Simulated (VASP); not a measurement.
Input of a VASP 6.6.1 run:

The input INCAR:

```
SYSTEM = C
PREC     = Accurate       ! precision mode
ENCUT    = 600            ! plane-wave cutoff, eV
EDIFF    = 1E-6           ! SCF threshold, eV
ISMEAR   = -1             ! smearing method
SIGMA    = 0.1            ! smearing width, eV
LREAL    = .False.        ! projectors in reciprocal space
LASPH    = .True.         ! aspherical terms in the spheres
NELM     = 120            ! most SCF steps
ALGO     = Normal         ! electronic algorithm
ISIF     = 2              ! what is computed and relaxed
LWAVE    = .False.        ! write WAVECAR
LCHARG   = .False.        ! write CHGCAR
GGA      = B5             ! functional
ALDAX    = 1.0          
AGGAX    = 1.0          
AGGAC    = 1.0          
ALDAC    = 0.0          
ISYM     = 0            
NBANDS   = 11             ! bands
GGA_COMPAT= .False.
```

KPOINTS

```
regular mesh
0
Gamma
  17 17 19
  0 0 0
```

The input POSCAR:

```
C
1.0
   -1.2370324890      1.2370330715      1.7493814723
    1.2370330715     -1.2370324890      1.7493814723
    1.2370339425      1.2370339425     -1.7493804055
C
2
Direct
    0.0000001117      0.9999998883      0.0000000000
    0.7499998883      0.2500001117      0.5000000000
```

Potentials or basis: VASP PAW PBE potentials, release 64 (C).

The run is started by

```bash
$ cat potpaw_PBE.64/C/POTCAR > POTCAR
$ mpirun -np 1 vasp_std > vasp.out
```

Problem. Estimate the band gap on the k mesh.

Solution. 4.59 eV (least direct gap 5.91 eV).

Problem. Estimate the pressure.

Solution. 39.8 GPa.

Caveat: the cell stands under pressure; the PAW data sets were made with another functional, which shifts forces and pressure a little; an odd mesh through Γ misses points on the zone boundary, where band edges can lie.

Run time: the BLYP single point behind this (2 atoms in its input) took 2.9 min of wall time on one MPI rank of virtual AMD Turin. The host was shared, so the time is rough.
